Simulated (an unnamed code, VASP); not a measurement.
**La: VASP beside the unnamed code**

```xyz
4
Lattice="3.5996 0.0000 0.0000 -1.7998 3.1174 0.0000 0.0000 0.0000 11.5524" Properties=species:S:1:pos:R:3 pbc="T T T"
La   -1.7998    3.1174    0.0000
La    1.7998    3.1174    5.7762
La    0.0000    2.0782    8.6643
La    1.7998    1.0391    2.8881
```

Alike in both runs: task single point; functional LDA; k mesh 10 × 10 × 3; occupations methfessel-paxton of order 1, width 0.3 eV; no spin polarisation.

```csv
,VASP,unnamed code
version,VASP 6.6.1,unnamed code
potentials or method,"VASP PAW LDA potentials, release 64 (La)","plane waves (420 eV) with PAW, scalar-relativistic"
plane-wave cutoff (eV),520,420
valence electrons in the cell,44,44
```

```tsv
	VASP	unnamed code	unnamed code less VASP
pressure (GPa)	-0.2	-0.1	+0.09
traceless stress, the component that is largest in VASP (GPa)	-0.09	-0.08	+0.005
```

The unnamed code warns that its potentials were made for another functional, while VASP's fit it. LDA's correlation is that of Perdew and Zunger in VASP and of Perdew and Wang (1992) in the unnamed code.

Spin-orbit coupling is off throughout.

Run times:

|  | VASP | unnamed code |
| --- | --- | --- |
| wall time | not given | 3.4 s |
| run on | 1 core | 2 threads |
| processor | Intel Xeon 8259CL | Arm Neoverse V1 |
| launch command | `mpirun -np 1 vasp_std > vasp.out` | `dft run input.yaml --threads 2 --pin off --max-ram 5120MiB --backend cpu --events-out ev --progress --plain --runs-dir out` |

Each time is that of a single run on a shared host, so it is rough. A time includes anything else that the run computed. The unnamed code was a development build.
